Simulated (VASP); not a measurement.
HW8C8, 17 atoms in the cell. The cell holds a slab with vacuum, 17 atoms: a = 5.803 Å, b = 5.803 Å, c = 15.251 Å, α = 90.00°, β = 90.00°, γ = 120.00°. 

```yaml
Program: VASP 6.6.1
Task: single point
Functional: r2SCAN
Dispersion: D3(BJ)
Potentials_or_basis: VASP PAW PBE potentials, release 64 (W_sv, C, H)
Cutoff: 520 eV
k_mesh: 3 × 3 × 1
Occupations: fermi-dirac, width 0.15 eV
Spin: no spin polarisation
Dipole_correction: no
Further_INCAR_settings: LREAL = Auto; ALGO = Normal; EDIFF = 1e-06; NBANDS = 86
```

Potentials or basis: VASP PAW PBE potentials, release 64 (W_sv, C, H).

Command:

```bash
$ cat potpaw_PBE.64/W_sv/POTCAR potpaw_PBE.64/C/POTCAR potpaw_PBE.64/H/POTCAR > POTCAR
$ cp INCAR.step1 INCAR
$ mpirun -np 1 vasp_std > vasp.out
$ cp INCAR.step2 INCAR
$ mpirun -np 1 vasp_std > vasp.out
```

Hardware: 1 thread of Oxide Virtual Turin-like Processor, with other jobs on the host.

Problem. How long does it take, and how much memory?

Solution. Run time: 49 min on 1 thread of Oxide Virtual Turin-like Processor, on a shared host, peak memory 0.7 GiB. Counts: k points 5.
